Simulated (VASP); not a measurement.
A run of VASP 6.6.1:

File INCAR:

```
PREC = Accurate
ENCUT = 600
EDIFF = 1E-6
ISMEAR = 0
SIGMA = 0.15
LREAL = F
LASPH = T
NELM = 120
ALGO = Normal
ISIF = 2
LWAVE = F
LCHARG = T
GGA = PE
LELF = T
LVHAR = T
NBANDS = 50
GGA_COMPAT = F
```

The input KPOINTS:

```
regular mesh
0
Gamma
  3 3 1
```

The input POSCAR:

```
CaTl4O3
1.0
    3.8519322823      0.0000000000      0.0000000000
    0.0000000000      3.8519322823      0.0000000000
    0.0000000000      0.0000000000     13.9131939032
Ca Tl O
1 4 3
Direct
    0.5000000000      0.5000000000      0.0000000000
    0.0000000000      0.5000000000      0.4012341343
    0.5000000000      0.0000000000      0.2014312476
    0.0000000000      0.5000000000      0.7985687524
    0.5000000000      0.0000000000      0.5987658657
    0.0000000000      0.0000000000      0.6934096059
    0.5000000000      0.5000000000      0.5000000000
    0.0000000000      0.0000000000      0.3065903941
```

Potentials or basis: VASP PAW PBE potentials, release 64 (Ca_sv, Tl_d, O).

Run with:

```sh
$ cat potpaw_PBE.64/Ca_sv/POTCAR potpaw_PBE.64/Tl_d/POTCAR potpaw_PBE.64/O/POTCAR > POTCAR
$ mpirun -np 1 vasp_std > vasp.out
```

Hardware: 1 thread of Intel(R) Xeon(R) Processor (Emerald Rapids) (shared host).

Problem. How long does it take, and how much memory?

Solution. It took 99 s on 1 thread of Intel(R) Xeon(R) Processor (Emerald Rapids), on a shared host, peak memory 0.34 GiB. Counts: scf iterations 18, k points 3.
